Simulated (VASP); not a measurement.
# Ni (I4/mmm) in VASP: further runs, part 2 of 2

VASP 6.6.1. The steps go on from the part before.

## Step 4: Relaxation of cell and atoms, PBE, collinear spin, ferromagnetic start

INCAR

```
PREC = Accurate ; ENCUT = 600
EDIFF = 1E-6 ; ISMEAR = 0
SIGMA = 0.1 ; LREAL = F
LASPH = T ; NELM = 150
ALGO = Normal ; ISIF = 3
LWAVE = F ; LCHARG = F
ISPIN = 2 ; MAGMOM = 0.82
LORBIT = 11 ; LMAXMIX = 4
GGA = PE ; IBRION = 2
NSW = 80 ; EDIFFG = -0.01
```

KPOINTS

```
regular mesh
0
Gamma
  22 22 22
```

POSCAR

```
Ni
1.0
   -1.4834411909      1.4834411909      1.2586642927
    1.4834411909     -1.4834411909      1.2586642927
    1.4834411909      1.4834411909     -1.2586642927
Ni
1
Direct
    0.5000000000      0.5000000000      0.0000000000
```

Potentials or basis: VASP PAW PBE potentials, release 64 (Ni).

Started as:

```console
$ cat potpaw_PBE.64/Ni/POTCAR > POTCAR
$ mpirun -np 1 vasp_std > vasp.out
```

OUTCAR:

```text
PREC = Accurate
   ENCUT = 600
   EDIFF = 1E-6
   ISMEAR = 0
   LREAL = F
   LASPH = T
   NELM = 150
   ISIF = 3
   ISPIN = 2
   LORBIT = 11
   GGA = PE
   IBRION = 2
   NSW = 80
   EDIFFG = -0.01

 ion  position               nearest neighbor table
   1  0.500  0.500  0.000-

  LATTYP: Found a body centered tetragonal cell.
 ALAT       =     2.9668823818
 C/A-ratio  =     0.8484760302

  Lattice vectors:

 A1 = (  -1.4834411909,   1.4834411909,   1.2586642927)
 A2 = (   1.4834411909,  -1.4834411909,   1.2586642927)
 A3 = (   1.4834411909,   1.4834411909,  -1.2586642927)

Analysis of symmetry for initial positions (statically):
=====================================================================
 Subroutine PRICEL returns:
 Original cell was already a primitive cell.

 Routine SETGRP: Setting up the symmetry group for a
 body centered tetragonal supercell.

 Subroutine GETGRP returns: Found 16 space group operations
 (whereof 16 operations were pure point group operations)
 out of a pool of 16 trial point group operations.

The static configuration has the point symmetry D_4h.

Analysis of symmetry for dynamics (positions and initial velocities):
=====================================================================
 Subroutine PRICEL returns:
 Original cell was already a primitive cell.

 Routine SETGRP: Setting up the symmetry group for a
 body centered tetragonal supercell.

 Subroutine GETGRP returns: Found 16 space group operations
 (whereof 16 operations were pure point group operations)
 out of a pool of 16 trial point group operations.

The dynamic configuration has the point symmetry D_4h.

Analysis of structural, dynamic, and magnetic symmetry:
=====================================================================
 Subroutine PRICEL returns:
 Original cell was already a primitive cell.

 Routine SETGRP: Setting up the symmetry group for a
 body centered tetragonal supercell.

 Subroutine GETGRP returns: Found 16 space group operations
 (whereof 16 operations were pure point group operations)
[... 138 lines left out ...]

--------------------------------------- Ionic step        1  -------------------------------------------

 number of electron      10.0000001 magnetization       0.6024833

 Free energy of the ion-electron system (eV)
  ---------------------------------------------------
  ext. energy  EPLUGINS =         0.00000000
  ---------------------------------------------------
  free energy    TOTEN  =        -5.39637148 eV

  energy without entropy =       -5.39010359  energy(sigma->0) =       -5.39323753

------------------------ aborting loop because EDIFF is reached ----------------------------------------

  FORCE on cell =-STRESS in cart. coord.  units (eV):
  Direction    XX          YY          ZZ          XY          YZ          ZX
  --------------------------------------------------------------------------------------
  -------------------------------------------------------------------------------------
  Total       -0.1319899     -0.1319899      0.0007063      0.0000000      0.0000000      0.0000000
  in kB      -19.0871279    -19.0871279      0.1021329      0.0000000      0.0000000      0.0000000
  external PRESSURE =     -12.6907076 kB  Pullay stress =       0.0000000 kB
[... 162 lines left out ...]
--------------------------------------- Ionic step        6  -------------------------------------------

 number of electron      10.0000000 magnetization       0.5945642

 Free energy of the ion-electron system (eV)
  ---------------------------------------------------
  ext. energy  EPLUGINS =         0.00000000
  ---------------------------------------------------
  free energy    TOTEN  =        -5.39731969 eV

  energy without entropy =       -5.39082638  energy(sigma->0) =       -5.39407304

 E-fermi :   9.1320     XC(G=0): -13.1830

 val. band max:        9.1313352177   @ k =   0.2727   0.1818   0.1818
 cond. band min:       9.1350558851   @ k =   0.2727   0.2727   0.1364
 fundamental gap:      0.0037206673
 Fermi energy:         9.1320109724

 spin component 1

 k-point     1 :       0.0000    0.0000    0.0000
  band No.  band energies     occupation
      1       0.2915      1.00000
      2       6.3485      1.00000
      3       7.1327      1.00000
      4       7.1327      1.00000
      5       7.4623      1.00000
      6       8.5857      1.00000
      7      33.5881      0.00000
      8      33.5881      0.00000
      9      38.3259      0.00000
[... 265 lines left out ...]
 k-point    24 :      -0.4545    0.0455    0.0000
  band No.  band energies     occupation
      1       4.5560      1.00000
      2       5.7146      1.00000
      3       8.1174      1.00000
      4       8.3072      1.00000
      5       8.6107      1.00000
      6       9.4571      0.00000
      7      17.5953      0.00000
      8      26.5466      0.00000
      9      27.7939      0.00000

 [... further k-points ...]

 spin component 2

 k-point     1 :       0.0000    0.0000    0.0000
  band No.  band energies     occupation
      1       0.2648      1.00000
      2       7.1189      1.00000
      3       7.7974      1.00000
      4       7.7974      1.00000
      5       8.1545      1.00000
      6       9.0287      0.92799
      7      33.4906      0.00000
      8      33.4906      0.00000
      9      38.2134      0.00000
[... 304 lines left out ...]
  FREE ENERGIE OF THE ION-ELECTRON SYSTEM (eV)
  ---------------------------------------------------
  free  energy   TOTEN  =        -5.3973196886 eV

  energy  without entropy=       -5.3908263815  energy(sigma->0) =       -5.39407304

 reached required accuracy - stopping structural energy minimisation

 total charge

# of ion       s       p       d       tot
------------------------------------------
    1        0.493   0.484   8.324   9.301

 magnetization (x)

# of ion       s       p       d       tot
------------------------------------------
    1       -0.006  -0.021   0.632   0.605
```

CONTCAR:

```text
Ni
   1.00000000000000
    -1.4723376502012526    1.4723376502012526    1.2686268683496356
     1.4723376502012526   -1.4723376502012526    1.2686268683496356
     1.4723376502012526    1.4723376502012526   -1.2686268683496356
  Ni
     1
Direct
     0.5000000000000000    0.5000000000000000    0.0000000000000000

  0.00000000E+00  0.00000000E+00  0.00000000E+00
```

Run time: 7.1 min. Hardware: 1 thread of Oxide Virtual Turin-like, shared host; peak memory 0.26 GiB.

What came out:

```
Free energy                                           : -5.3973 eV
Relaxed volume                                        : 11.00 Å³/atom
Relaxed cell                                          : a = 2.438 Å, b = 2.438 Å, c = 2.438 Å, α = 105.71°, β = 105.71°, γ = 117.29°
Space group after relaxing (to 0.1 Å)                 : I4/mmm (No. 139)
Energy gained by relaxing                             : 0.9 meV/atom
Ionic steps                                           : 6
Pressure after relaxing                               : 0.0 GPa
Net moment                                            : 0.59 μB per cell
Site moments                                          : Ni +0.60 μB
Valence electrons inside the program's atomic spheres : Ni 9.30
```

Step by step:
| step | energy change (eV) | largest force (eV/Å) | pressure (GPa) | volume (Å³) |
| --- | --- | --- | --- | --- |
| 1 | 0.0000 | 0.0000 | -1.27 | 11.08 |
| 2 | -0.0005 | 0.0000 | 1.16 | 10.94 |
| 3 | -0.0006 | 0.0000 | 0.50 | 10.98 |
| 4 | -0.0009 | 0.0000 | 0.19 | 10.99 |
| 5 | -0.0009 | 0.0000 | -0.07 | 11.00 |
| 6 | -0.0009 | 0.0000 | 0.00 | 11.00 |

Final structure:
```
Ni
1.0
    -1.47234    1.47234    1.26863
     1.47234   -1.47234    1.26863
     1.47234    1.47234   -1.26863
Ni
1
Direct
  0.50000 0.50000 0.00000
```

Levels at points of the mesh, in eV from the Fermi level:
Spin up:
```
           k point  band 3  band 4  band 5  band 6  band 7  band 8
(0.00, 0.00, 0.00)   -2.00   -2.00   -1.67   -0.55   24.46   24.46
(0.50, 0.00, 0.00)   -0.99   -0.55   -0.19    0.78    7.05   17.93
(0.50, 0.50, 0.00)   -1.74   -0.91   -0.48   -0.23    5.27   21.78
(0.50, 0.50, 0.50)   -0.41   -0.41   -0.24    7.82    7.82   14.03
```
Spin down:
| k point | band 3 | band 4 | band 5 | band 6 | band 7 | band 8 |
| --- | --- | --- | --- | --- | --- | --- |
| (0.00, 0.00, 0.00) | -1.33 | -1.33 | -0.98 | -0.10 | 24.36 | 24.36 |
| (0.50, 0.00, 0.00) | -0.52 | 0.19 | 0.65 | 0.73 | 7.37 | 17.87 |
| (0.50, 0.50, 0.00) | -1.01 | -0.53 | -0.47 | 0.51 | 5.73 | 21.68 |
| (0.50, 0.50, 0.50) | 0.32 | 0.32 | 0.67 | 7.83 | 7.83 | 14.06 |

## Step 5: The runs side by side

| task | cell | k mesh | cutoff (eV) | gap on the mesh (eV) | pressure (GPa) | moment (μB) |
| --- | --- | --- | --- | --- | --- | --- |
| single point | a = 2.447 Å, angles 105.3, 105.3, 118.1°, 1 atom | 8 × 8 × 8 | 520 | none | -0.4 | 0.70 |
| single point | a = 2.440 Å, angles 105.6, 105.6, 117.5°, 1 atom | 22 × 22 × 22 | 520 | none | 0.0 | 0.60 |
| relaxation of cell and atoms | relaxed from a = 2.447 Å, angles 105.3, 105.3, 118.1°, 1 atom | 22 × 22 × 22 | 600 | none | 0.0 | 0.59 |

Alike in all rows: level PBE; potentials or basis VASP PAW PBE potentials, release 64 (Ni); spin collinear, ferromagnetic start; smearing gaussian 0.1 eV.

Caveats: some runs use coarse meshes.

Total energies depend on the potentials used, so only differences within one code and one set of settings carry meaning.
